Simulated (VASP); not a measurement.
# Li3H2 (P-3m1) in VASP: single point with PBE

Aim: the single point of Li3H2 with PBE.

All numbers are computed with VASP 6.6.1; they aren't measurements. Logs are shortened: lines on timing, memory, paths and dates and some standing lists are left out, and cuts for length are marked.

### 1 The cell of the first run

Symmetry: P-3m1, No. 164, trigonal system. The conventional cell has a = 3.787 Å, b = 3.787 Å, c = 3.910 Å, α = 90.00°, β = 90.00°, γ = 120.00°. Li (site symmetry -3m) has 6 H at 2.32 Å and 6 Li at 2.54 Å within 3.1 Å. Within 2.6 Å of Li (site symmetry 3m) lie 5 H at 1.86 to 2.25 Å and 6 Li at 2.54 to 2.57 Å. Within 2.5 Å of H (site symmetry 3m) lie 8 Li at 1.86 to 2.32 Å.

The cell was generated, and may not be a known phase.

### 2 Single point, PBE

The input, INCAR:

```
PREC = Accurate ; ENCUT = 750
EDIFF = 1E-6 ; ISMEAR = 0
SIGMA = 0.2 ; LREAL = F
LASPH = T ; NELM = 120
ALGO = Normal ; ISIF = 2
LWAVE = F ; LCHARG = F
GGA = PE ; NBANDS = 14
GGA_COMPAT = F
```

The input, KPOINTS:

```
Automatic mesh
0
Gamma
  5 5 4
```

The input, POSCAR:

```
Li3H2
1.0
    3.7872925568      0.0000000000      0.0000000000
   -1.8936462784      3.2798915658      0.0000000000
    0.0000000000      0.0000000000      3.9101296275
Li H
3 2
Direct
    0.0000000000      0.0000000000      0.0000000000
    0.3333333333      0.6666666667      0.3284418299
    0.6666666667      0.3333333333      0.6715581701
    0.3333333333      0.6666666667      0.8035993643
    0.6666666667      0.3333333333      0.1964006357
```

Potentials or basis: VASP PAW PBE potentials, release 64 (Li_sv, H).

The run is started by

```console
cat potpaw_PBE.64/Li_sv/POTCAR potpaw_PBE.64/H/POTCAR > POTCAR
mpirun -np 1 vasp_std > vasp.out
```

OUTCAR:

```text
PREC = Accurate
   ENCUT = 750
   EDIFF = 1E-6
   ISMEAR = 0
   LREAL = F
   LASPH = T
   NELM = 120
   ISIF = 2
   GGA = PE

 ion  position               nearest neighbor table
   1  0.000  0.000  0.000-   2 2.54   3 2.54   3 2.54   2 2.54   3 2.54   2 2.54
   2  0.333  0.667  0.328-   1 2.54   1 2.54   1 2.54   3 2.57   3 2.57   3 2.57
   3  0.667  0.333  0.672-   1 2.54   1 2.54   1 2.54   2 2.57   2 2.57   2 2.57
   4  0.333  0.667  0.804-
   5  0.667  0.333  0.196-

  LATTYP: Found a hexagonal cell.
 ALAT       =     3.7872925568
 C/A-ratio  =     1.0324340063

  Lattice vectors:

 A1 = (   3.7872925568,   0.0000000000,   0.0000000000)
 A2 = (  -1.8936462784,   3.2798915658,   0.0000000000)
 A3 = (   0.0000000000,   0.0000000000,   3.9101296275)

Analysis of symmetry for initial positions (statically):
=====================================================================
 Subroutine PRICEL returns:
 Original cell was already a primitive cell.

 Routine SETGRP: Setting up the symmetry group for a
 hexagonal supercell.

 Subroutine GETGRP returns: Found 12 space group operations
 (whereof 12 operations were pure point group operations)
 out of a pool of 24 trial point group operations.

The static configuration has the point symmetry D_3d.

Analysis of symmetry for dynamics (positions and initial velocities):
=====================================================================
 Subroutine PRICEL returns:
 Original cell was already a primitive cell.

 Routine SETGRP: Setting up the symmetry group for a
 hexagonal supercell.

 Subroutine GETGRP returns: Found 12 space group operations
 (whereof 12 operations were pure point group operations)
 out of a pool of 24 trial point group operations.

The dynamic configuration has the point symmetry D_3d.

 Subroutine INISYM returns: Found 12 space group operations
 (whereof 12 operations are pure point group operations),
 and found     1 'primitive' translations

----------------------------------------------------------------------------------------

                                     Primitive cell

  volume of cell :      48.5713

  direct lattice vectors                    reciprocal lattice vectors
     3.787292557  0.000000000  0.000000000     0.264040864  0.152444064  0.000000000
    -1.893646278  3.279891566  0.000000000     0.000000000  0.304888128  0.000000000
     0.000000000  0.000000000  3.910129627     0.000000000  0.000000000  0.255745997

  length of vectors
     3.787292557  3.787292557  3.910129627     0.304888128  0.304888128  0.255745997

  position of ions in fractional coordinates (direct lattice)
     0.000000000  0.000000000  0.000000000
     0.333333333  0.666666667  0.328441830
     0.666666667  0.333333333  0.671558170
     0.333333333  0.666666667  0.803599364
     0.666666667  0.333333333  0.196400636

  ion indices of the primitive-cell ions
   primitive index   ion index
                 1           1
                 2           2
                 3           3
                 4           4
                 5           5

----------------------------------------------------------------------------------------

 KPOINTS: Automatic mesh

Automatic generation of k-mesh.
 Grid dimensions read from file:
 generate k-points for:    5    5    4

 Generating k-lattice:

  Cartesian coordinates                     Fractional coordinates (reciprocal lattice)
     0.052808173  0.030488813  0.000000000     0.200000000 -0.000000000  0.000000000
     0.000000000  0.060977626  0.000000000     0.000000000  0.200000000  0.000000000
     0.000000000  0.000000000  0.063936499     0.000000000  0.000000000  0.250000000

  Length of vectors
     0.060977626  0.060977626  0.063936499

  Shift w.r.t. Gamma in fractional coordinates (k-lattice)
     0.000000000  0.000000000  0.000000000

 Subroutine IBZKPT returns following result:
 ===========================================

 Found     17 irreducible k-points:

 Following reciprocal coordinates:
            Coordinates               Weight
  0.000000  0.000000  0.000000      1.000000
  0.200000  0.000000  0.000000      6.000000
  0.400000  0.000000  0.000000      6.000000
  0.200000  0.200000  0.000000      6.000000
  0.400000  0.200000  0.000000      6.000000
  0.000000  0.000000  0.250000      2.000000
[... 9 lines left out ...]
  0.200000  0.200000  0.500000      6.000000
  0.400000  0.200000  0.500000      6.000000
   k-points           NKPTS =     17   k-points in BZ     NKDIM =     17   number of bands    NBANDS=     14
   number of dos      NEDOS =    301   number of ions     NIONS =      5
   total plane-waves  NPLWV =  46656
   dimension x,y,z NGX =    36 NGY =   36 NGZ =   36
   dimension x,y,z NGXF=    72 NGYF=   72 NGZF=   72
   ions per type =               3   2
   NGX,Y,Z   is equivalent  to a cutoff of  15.80, 15.80, 15.31 a.u.
   NGXF,Y,Z  is equivalent  to a cutoff of  31.60, 31.60, 30.61 a.u.
 SYSTEM =  unknown system
   PREC   = accura    normal or accurate (medium, high low for compatibility)
   ISTART =      0    job   : 0-new  1-cont  2-samecut
   ICHARG =      2    charge: 1-file 2-atom 10-const
   ISPIN  =      1    spin polarized calculation?
   LNONCOLLINEAR =      F non collinear calculations
   LSORBIT =      F    spin-orbit coupling
   LASPH  =      T    aspherical Exc in radial PAW
   ENCUT  =  750.0 eV  55.12 Ry    7.42 a.u.   8.46  8.46  8.73*2*pi/ulx,y,z
   NELM   =    120;   NELMIN=  2; NELMDL= -5     # of ELM steps
   EDIFF  = 0.1E-05   stopping-criterion for ELM
   LREAL  =      F    real-space projection
   EDIFFG = 0.1E-04   stopping-criterion for IOM
   NSW    =      0    number of steps for IOM
   IBRION =     -1    ionic relax: 0-MD 1-quasi-New 2-CG
   NFREE  =      0    steps in history (QN), initial steepest desc. (CG)
   ISIF   =      2    stress and relaxation
   ISYM   =      2    0-nonsym 1-usesym 2-fastsym
   POTIM  = 0.5000    time-step for ionic-motion
   TEBEG  =    0.0;   TEEND  =   0.0 temperature during run
   PSTRESS=    0.0 pullay stress
   NELECT =      11.0000    total number of electrons
   NUPDOWN=      -1.0000    fix difference up-down
   EMIN   =  10.00;   EMAX   =-10.00  energy-range for DOS
   EFERMI =   0.00;   METHOD = LEGACY
   ISMEAR =     0;   SIGMA  =   0.20  broadening in eV -4-tet -1-fermi 0-gaus
   EFERMI_NEDOS =   21; number of points for ismear=-14 and -15
   IALGO  =     38    algorithm
   IMIX   =      4    mixing-type and parameters
     AMIX     =   0.40;   BMIX     =  1.00
     AMIX_MAG =   1.60;   BMIX_MAG =  1.00
  volume/ion in A,a.u.               =       9.71        65.56
  Fermi-wavevector in a.u.,A,eV,Ry     =   0.997882  1.885724 13.548255  0.995769
  Thomas-Fermi vector in A             =   2.130068
   LORBIT       =      0    0 simple, 1 ext, 2 COOP (PROOUT), +10 PAW based schemes
   GGA     = PE    functional components
   LHFCALC =     F    Hartree Fock is set to
   AEXX    =    0.0000 exact exchange contribution
   IVDW    =     0    specifies the selected vdW correction
   LEPSILON=     F    determine dielectric tensor
   LRPA    =     F    only Hartree local field effects (RPA)
 non-spin polarized calculation
 Gauss-broadening in eV      SIGMA  =   0.20
  energy-cutoff  :      750.00
  volume of cell :       48.57
 maximum number of plane-waves:      2334
 NGX is ok and might be reduce to    36

 number of electron      10.9999998 magnetization

 Free energy of the ion-electron system (eV)
  ---------------------------------------------------
  ext. energy  EPLUGINS =         0.00000000
  ---------------------------------------------------
  free energy    TOTEN  =       -12.97362080 eV

  energy without entropy =      -12.95467451  energy(sigma->0) =      -12.96414766

 E-fermi :   2.4911     XC(G=0):  -8.2718

 val. band max:        2.4456020868   @ k =   0.2000   0.2000   0.2500
 cond. band min:       2.6415418528   @ k =   0.2000   0.2000   0.5000
 fundamental gap:      0.1959397660
 Fermi energy:         2.4910804048

 k-point     1 :       0.0000    0.0000    0.0000
  band No.  band energies     occupation
      1     -44.8554      2.00000
      2     -44.5902      2.00000
      3     -44.5376      2.00000
      4      -4.9461      2.00000
      5      -0.0032      2.00000
      6       4.3737      0.00000
      7       7.0745      0.00000
      8       7.0745      0.00000
      9       7.3930      0.00000
     10       7.3930      0.00000
     11       8.4217      0.00000
     12       8.8526      0.00000
     13      14.6013      0.00000
     14      15.6863      0.00000

 k-point     2 :       0.2000    0.0000    0.0000
  band No.  band energies     occupation
      1     -44.8523      2.00000
      2     -44.5875      2.00000
      3     -44.5424      2.00000
      4      -4.6066      2.00000
      5      -0.3775      2.00000
      6       3.8862      0.00000
      7       5.0675      0.00000
      8       5.5272      0.00000
      9       7.4610      0.00000
     10       9.2053      0.00000
     11      10.3514      0.00000
     12      10.8775      0.00000
     13      12.0864      0.00000
     14      14.4422      0.00000
[... 224 lines left out ...]
      1     -44.8475      2.00000
      2     -44.5818      2.00000
      3     -44.5504      2.00000
      4      -3.3276      2.00000
      5      -2.2623      2.00000
      6       2.6415      0.28736
      7       5.1696      0.00000
      8       5.5311      0.00000
      9       5.6460      0.00000
     10       8.9871      0.00000
     11      10.6437      0.00000
     12      12.5836      0.00000
     13      14.3521      0.00000
     14      14.3660      0.00000

 k-point    17 :       0.4000    0.2000    0.5000
  band No.  band energies     occupation
      1     -44.8456      2.00000
      2     -44.5721      2.00000
      3     -44.5612      2.00000
      4      -2.8298      2.00000
      5      -2.2455      2.00000
      6       1.9116      1.99996
      7       4.1777      0.00000
      8       4.9462      0.00000
      9       5.0462      0.00000
     10       9.8166      0.00000
     11      10.4122      0.00000
     12      13.9048      0.00000
     13      15.5124      0.00000
     14      17.0817      0.00000

------------------------ aborting loop because EDIFF is reached ----------------------------------------

  FORCE on cell =-STRESS in cart. coord.  units (eV):
  Direction    XX          YY          ZZ          XY          YZ          ZX
  --------------------------------------------------------------------------------------
  -------------------------------------------------------------------------------------
  Total       -0.0994629     -0.0994629     -0.1227832      0.0000000      0.0000000      0.0000000
  in kB       -3.2808925     -3.2808925     -4.0501392      0.0000000      0.0000000      0.0000000
  external PRESSURE =      -3.5373081 kB  Pullay stress =       0.0000000 kB

 VOLUME and BASIS-vectors are now :
 -----------------------------------------------------------------------------
  energy-cutoff  :      750.00
  volume of cell :       48.57
      direct lattice vectors                 reciprocal lattice vectors
     3.787292557  0.000000000  0.000000000     0.264040864  0.152444064  0.000000000
    -1.893646278  3.279891566  0.000000000     0.000000000  0.304888128  0.000000000
     0.000000000  0.000000000  3.910129627     0.000000000  0.000000000  0.255745997

 POSITION                                       TOTAL-FORCE (eV/Angst)
 -----------------------------------------------------------------------------------
      0.00000      0.00000      0.00000        -0.000000      0.000000      0.000000
     -0.00000      2.18659      1.28425         0.000000      0.000000      0.003601
      1.89365      1.09330      2.62588         0.000000      0.000000     -0.003601
     -0.00000      2.18659      3.14218        -0.000000      0.000000      0.002805
      1.89365      1.09330      0.76795        -0.000000      0.000000     -0.002805
 -----------------------------------------------------------------------------------
    total drift:                                0.000000      0.000000     -0.000000

  FREE ENERGIE OF THE ION-ELECTRON SYSTEM (eV)
  ---------------------------------------------------
  free  energy   TOTEN  =       -12.9736208038 eV

  energy  without entropy=      -12.9546745141  energy(sigma->0) =      -12.96414766
```

It took 19 s on 1 thread of Intel Xeon 8481C, shared host; peak memory 0.2 GiB.

Results:

```
Free energy            : -12.9736 eV
Pressure               : -0.4 GPa
Largest force          : 0.004 eV/Å
Band gap on the k mesh : zero (an odd number of electrons rules out a gap without spin polarisation)
```

Forces on the atoms (eV/Å):
```
Li   0.000  0.000  0.000
Li   0.000  0.000  0.004
Li   0.000  0.000 -0.004
H    0.000  0.000  0.003
H    0.000  0.000 -0.003
```

Caveat: the k points lie up to 0.40 Å⁻¹ apart, too coarse for converged energies and pressures of a metal.

The gap in the log of VASP goes by the Fermi energy; the results here count the filled bands.